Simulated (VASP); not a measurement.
# BAs (F-43m) in VASP: further runs

The runs below take BAs through single point, relaxation of cell and atoms, with r2SCAN0, r2SCANh, HSE06.

All numbers are computed with VASP 6.6.1; they aren't measurements. Logs are shortened: lines on timing, memory, paths and dates and some standing lists are left out, and cuts for length are marked.

### 1 The cell of the first run

The structure is cubic, space group F-43m (No. 216). The conventional cell has a = 4.784 Å, b = 4.784 Å, c = 4.784 Å, α = 90.00°, β = 90.00°, γ = 90.00°. Within 2.7 Å of B (site symmetry -43m) lie 4 As at 2.07 Å. Within 2.7 Å of As (site symmetry -43m) lie 4 B at 2.07 Å.

### 2 Single point, r2SCAN0

File POSCAR:

```
BAs
1.0
    0.0000000000      2.3918677353      2.3918677353
    2.3918677353      0.0000000000      2.3918677353
    2.3918677353      2.3918677353      0.0000000000
B As
1 1
Direct
    0.0000000000      0.0000000000      0.0000000000
    0.2500000000      0.2500000000      0.2500000000
```

File INCAR.step1:

```
SYSTEM = BAs
PREC     = Accurate       ! precision mode
ENCUT    = 520            ! plane-wave cutoff, eV
EDIFF    = 1E-5           ! SCF threshold, eV
ISMEAR   = 0              ! smearing method
SIGMA    = 0.01           ! smearing width, eV
LREAL    = .FALSE.        ! projectors in reciprocal space
LASPH    = .TRUE.         ! aspherical terms in the spheres
NELM     = 60             ! most SCF steps
ALGO     = Normal         ! electronic algorithm
ISIF     = 2              ! what is computed and relaxed
LWAVE    = .TRUE.         ! write WAVECAR
LCHARG   = .FALSE.        ! write CHGCAR
GGA      = PE             ! functional
NBANDS   = 11             ! bands
```

File INCAR.step2:

```
SYSTEM = BAs
PREC     = Accurate       ! precision mode
ENCUT    = 520            ! plane-wave cutoff, eV
EDIFF    = 1E-7           ! SCF threshold, eV
ISMEAR   = 0              ! smearing method
SIGMA    = 0.01           ! smearing width, eV
LREAL    = .FALSE.        ! projectors in reciprocal space
LASPH    = .TRUE.         ! aspherical terms in the spheres
NELM     = 60             ! most SCF steps
ALGO     = Normal         ! electronic algorithm
ISIF     = 2              ! what is computed and relaxed
LWAVE    = .FALSE.        ! write WAVECAR
LCHARG   = .FALSE.        ! write CHGCAR
METAGGA  = R2SCAN         ! meta-GGA
LHFCALC  = .TRUE.         ! exact exchange
AEXX     = 0.25           ! exact-exchange fraction
LMIXTAU  = .TRUE.       
PRECFOCK = Normal       
ISTART   = 1            
NBANDS   = 11             ! bands
```

File KPOINTS:

```
regular mesh
0
G
  6 6 6
  0 0 0
```

Potentials or basis: VASP PAW PBE potentials, release 64 (B, As).

Started as:

```
> cat potpaw_PBE.64/B/POTCAR potpaw_PBE.64/As/POTCAR > POTCAR
> cp INCAR.step1 INCAR
> mpirun -np 1 vasp_std > vasp.out
> cp INCAR.step2 INCAR
> mpirun -np 1 vasp_std > vasp.out
```

OUTCAR:

```text
SYSTEM = BAs
   PREC = Accurate
   ENCUT = 520
   EDIFF = 1E-7
   ISMEAR = 0
   LREAL = .FALSE.
   LASPH = .TRUE.
   NELM = 60
   ISIF = 2
   METAGGA = R2SCAN
   LHFCALC = .TRUE.
   AEXX = 0.25
   PRECFOCK = Normal
   ISTART = 1

 ion  position               nearest neighbor table
   1  0.000  0.000  0.000-   2 2.07   2 2.07   2 2.07   2 2.07
   2  0.250  0.250  0.250-   1 2.07   1 2.07   1 2.07   1 2.07

  LATTYP: Found a face centered cubic cell.
 ALAT       =     4.7837354706

  Lattice vectors:

 A1 = (   0.0000000000,   2.3918677353,   2.3918677353)
 A2 = (   2.3918677353,   0.0000000000,   2.3918677353)
 A3 = (   2.3918677353,   2.3918677353,   0.0000000000)

Analysis of symmetry for initial positions (statically):
=====================================================================
 Subroutine PRICEL returns:
 Original cell was already a primitive cell.

 Routine SETGRP: Setting up the symmetry group for a
 face centered cubic supercell.

 Subroutine GETGRP returns: Found 24 space group operations
 (whereof 24 operations were pure point group operations)
 out of a pool of 48 trial point group operations.

The static configuration has the point symmetry T_d .

Analysis of symmetry for dynamics (positions and initial velocities):
=====================================================================
 Subroutine PRICEL returns:
 Original cell was already a primitive cell.

 Routine SETGRP: Setting up the symmetry group for a
 face centered cubic supercell.

 Subroutine GETGRP returns: Found 24 space group operations
 (whereof 24 operations were pure point group operations)
 out of a pool of 48 trial point group operations.

The dynamic configuration has the point symmetry T_d .

 Subroutine INISYM returns: Found 24 space group operations
 (whereof 24 operations are pure point group operations),
 and found     1 'primitive' translations

----------------------------------------------------------------------------------------

                                     Primitive cell

  volume of cell :      27.3679

  direct lattice vectors                    reciprocal lattice vectors
     0.000000000  2.391867735  2.391867735    -0.209041659  0.209041659  0.209041659
     2.391867735  0.000000000  2.391867735     0.209041659 -0.209041659  0.209041659
     2.391867735  2.391867735  0.000000000     0.209041659  0.209041659 -0.209041659

  length of vectors
     3.382611791  3.382611791  3.382611791     0.362070775  0.362070775  0.362070775

  position of ions in fractional coordinates (direct lattice)
     0.000000000  0.000000000  0.000000000
[... 88 lines left out ...]
     AMIX     =   0.40;   BMIX     =  1.00
     AMIX_MAG =   1.60;   BMIX_MAG =  1.00
  volume/ion in A,a.u.               =      13.68        92.34
  Fermi-wavevector in a.u.,A,eV,Ry     =   1.086486  2.053162 16.061037  1.180453
  Thomas-Fermi vector in A             =   2.222624
   LORBIT       =      0    0 simple, 1 ext, 2 COOP (PROOUT), +10 PAW based schemes
   METAGGA = R2SCAN    functional components
   LHFCALC =     T    Hartree Fock is set to
   PRECFOCK=normal    Normal, Fast or Accurate (Low or Medium for compatibility)
   ENCUT4O =  -1.0   cutoff for four orbital integrals eV
   NKREDX  =     1    reduce k-point grid by
   NKREDY  =     1    reduce k-point grid by
   NKREDZ  =     1    reduce k-point grid by
   AEXX    =    0.2500 exact exchange contribution
   HFSCREEN=    0.0000 screening length (either q_TF or 0.3 A-1)
   HFSCREENC=   0.0000 screening length for correlation (either q_TF or 0.3 A-1)
   ENCUTFOCK=  -1.0 apply spherical cutoff to Coloumb kernel
   IVDW    =     0    specifies the selected vdW correction
   LEPSILON=     F    determine dielectric tensor
   LRPA    =     F    only Hartree local field effects (RPA)
 non-spin polarized calculation
 Gauss-broadening in eV      SIGMA  =   0.01
  energy-cutoff  :      520.00
  volume of cell :       27.37
 maximum number of plane-waves:       754
 NGX is ok and might be reduce to    28

 number of electron       8.0000000 magnetization

 Free energy of the ion-electron system (eV)
  ---------------------------------------------------
  ext. energy  EPLUGINS =         0.00000000
  ---------------------------------------------------
  free energy    TOTEN  =       -22.39740730 eV

  energy without entropy =      -22.39740730  energy(sigma->0) =      -22.39740730

 E-fermi :   5.3567     XC(G=0):  -8.6684

 val. band max:        5.2842325621   @ k =   0.0000   0.0000   0.0000
 cond. band min:       8.0230020173   @ k =   0.3333   0.3333   0.0000
 fundamental gap:      2.7387694552
 Fermi energy:         5.3567335112

 k-point     1 :       0.0000    0.0000    0.0000
  band No.  band energies     occupation
      1     -12.2112      2.00000
      2       5.2842      2.00000
      3       5.2842      2.00000
      4       5.2842      2.00000
      5      10.1502      0.00000
      6      10.1502      0.00000
      7      10.1502      0.00000
      8      12.0374      0.00000
      9      17.1049      0.00000
     10      20.3497      0.00000
     11      20.3497      0.00000
[... 197 lines left out ...]
 k-point    16 :      -0.3333    0.5000    0.1667
  band No.  band energies     occupation
      1      -7.2448      2.00000
      2      -4.2412      2.00000
      3      -0.5224      2.00000
      4      -0.3038      2.00000
      5      10.7738      0.00000
      6      11.0590      0.00000
      7      16.1985      0.00000
      8      16.4745      0.00000
      9      20.3058      0.00000
     10      23.6433      0.00000
     11      23.7529      0.00000

------------------------ aborting loop because EDIFF is reached ----------------------------------------

  FORCE on cell =-STRESS in cart. coord.  units (eV):
  Direction    XX          YY          ZZ          XY          YZ          ZX
  --------------------------------------------------------------------------------------
  -------------------------------------------------------------------------------------
  Total       -0.4415354     -0.4415354     -0.4415354      0.0000000      0.0000000      0.0000000
  in kB      -25.8484569    -25.8484569    -25.8484569      0.0000000      0.0000000      0.0000000
  external PRESSURE =     -25.8484569 kB  Pullay stress =       0.0000000 kB

 VOLUME and BASIS-vectors are now :
 -----------------------------------------------------------------------------
  energy-cutoff  :      520.00
  volume of cell :       27.37
      direct lattice vectors                 reciprocal lattice vectors
     0.000000000  2.391867735  2.391867735    -0.209041659  0.209041659  0.209041659
     2.391867735  0.000000000  2.391867735     0.209041659 -0.209041659  0.209041659
     2.391867735  2.391867735  0.000000000     0.209041659  0.209041659 -0.209041659

 POSITION                                       TOTAL-FORCE (eV/Angst)
 -----------------------------------------------------------------------------------
      0.00000      0.00000      0.00000        -0.000000     -0.000000      0.000000
      1.19593      1.19593      1.19593         0.000000      0.000000     -0.000000
 -----------------------------------------------------------------------------------
    total drift:                               -0.000000      0.000000     -0.000000

  FREE ENERGIE OF THE ION-ELECTRON SYSTEM (eV)
  ---------------------------------------------------
  free  energy   TOTEN  =       -22.3974073011 eV

  energy  without entropy=      -22.3974073011  energy(sigma->0) =      -22.39740730
```

OUTCAR.step1:

```text
SYSTEM = BAs
   PREC = Accurate
   ENCUT = 520
   EDIFF = 1E-5
   ISMEAR = 0
   LREAL = .FALSE.
   LASPH = .TRUE.
[... 435 lines left out ...]
      0.00000      0.00000      0.00000        -0.000000     -0.000000     -0.000000
      1.19593      1.19593      1.19593         0.000000      0.000000      0.000000
 -----------------------------------------------------------------------------------
    total drift:                               -0.000000     -0.000000     -0.000000

  FREE ENERGIE OF THE ION-ELECTRON SYSTEM (eV)
  ---------------------------------------------------
  free  energy   TOTEN  =       -11.3899447946 eV

  energy  without entropy=      -11.3899447946  energy(sigma->0) =      -11.38994479
```

OSZICAR.step1:

```text
N       E                     dE             d eps       ncg     rms          rms(c)
DAV:   1     0.132269248233E+02    0.13227E+02   -0.37106E+03   352   0.640E+02
DAV:   2    -0.113423137094E+02   -0.24569E+02   -0.23826E+02   470   0.107E+02
DAV:   3    -0.120245343346E+02   -0.68222E+00   -0.68100E+00   441   0.170E+01
DAV:   4    -0.120262201321E+02   -0.16858E-02   -0.16857E-02   391   0.977E-01
DAV:   5    -0.120262227189E+02   -0.25868E-05   -0.25867E-05   416   0.408E-02    0.491E+00
DAV:   6    -0.114554402956E+02    0.57078E+00   -0.15809E+00   376   0.510E+00    0.239E+00
DAV:   7    -0.113962599758E+02    0.59180E-01   -0.19056E-01   406   0.215E+00    0.985E-01
DAV:   8    -0.113894617453E+02    0.67982E-02   -0.20504E-02   391   0.816E-01    0.986E-02
DAV:   9    -0.113897782736E+02   -0.31653E-03   -0.78391E-04   415   0.161E-01    0.585E-02
DAV:  10    -0.113899390051E+02   -0.16073E-03   -0.19705E-04   369   0.858E-02    0.120E-02
DAV:  11    -0.113899447946E+02   -0.57895E-05   -0.52546E-06   391   0.155E-02
   1 F= -.11389945E+02 E0= -.11389945E+02  d E =-.261356E-14
```

Wall time 6.2 min (1 thread of Intel Xeon 6975P-C (Granite Rapids), shared host); peak memory 0.17 GiB.

Results:

| Quantity | Value |
| --- | --- |
| Free energy | -22.3974 eV |
| Pressure | -2.6 GPa |
| Band gap on the k mesh | 2.74 eV (least direct gap 4.87 eV) |

Caveat: the PAW data sets were made with another functional, which shifts forces and pressure a little.

### 3 Single point, r2SCANh

POSCAR is that of step 2.

File INCAR.step1:

```
SYSTEM = BAs
PREC = Accurate
ENCUT = 520
EDIFF = 1E-5
ISMEAR = 0
SIGMA = 0.01
LREAL = .FALSE.
LASPH = .TRUE.
NELM = 60
ALGO = Normal
ISIF = 2
LWAVE = .TRUE.
LCHARG = .FALSE.
NBANDS = 11
GGA = PE
```

File INCAR.step2:

```
SYSTEM = BAs
PREC = Accurate
ENCUT = 520
EDIFF = 1E-6
ISMEAR = 0
SIGMA = 0.01
LREAL = .FALSE.
LASPH = .TRUE.
NELM = 60
ALGO = Normal
ISIF = 2
LWAVE = .FALSE.
LCHARG = .FALSE.
METAGGA = R2SCAN
LHFCALC = .TRUE.
AEXX = 0.1
LMIXTAU = .TRUE.
PRECFOCK = Normal
NBANDS = 11
ISTART = 1
```

KPOINTS is that of step 2.

Potentials or basis: VASP PAW PBE potentials, release 64 (B, As).

Started as:

```
> cat potpaw_PBE.64/B/POTCAR potpaw_PBE.64/As/POTCAR > POTCAR
> cp INCAR.step1 INCAR
> mpirun -np 1 vasp_std > vasp.out
> cp INCAR.step2 INCAR
> mpirun -np 1 vasp_std > vasp.out
```

Wall time 4.9 min (1 thread of Intel Xeon 6975P-C (Granite Rapids), shared host); peak memory 0.17 GiB.

It converged, with:

* Free energy: -22.2941 eV
* Pressure: -0.9 GPa
* Band gap on the k mesh: 1.97 eV (least direct gap 4.00 eV)

Levels at points of the mesh, in eV from the valence-band top:
| k point | band 1 | band 2 | band 3 | band 4 | band 5 | band 6 | band 7 | band 8 | band 9 |
| --- | --- | --- | --- | --- | --- | --- | --- | --- | --- |
| (0.00, 0.00, 0.00) | -16.68 | 0.00 | 0.00 | 0.00 | 4.00 | 4.00 | 4.00 | 5.75 | 10.93 |
| (0.50, 0.00, 0.00) | -13.56 | -9.55 | -2.00 | -2.00 | 3.51 | 5.64 | 5.64 | 10.20 | 14.29 |
| (0.50, 0.50, 0.00) | -12.08 | -9.38 | -4.44 | -4.44 | 2.12 | 2.20 | 12.90 | 12.90 | 14.59 |

Caveat: the PAW data sets were made with another functional, which shifts forces and pressure a little. A k mesh can miss the band edges.

(Part 1 of 2 ends here.)
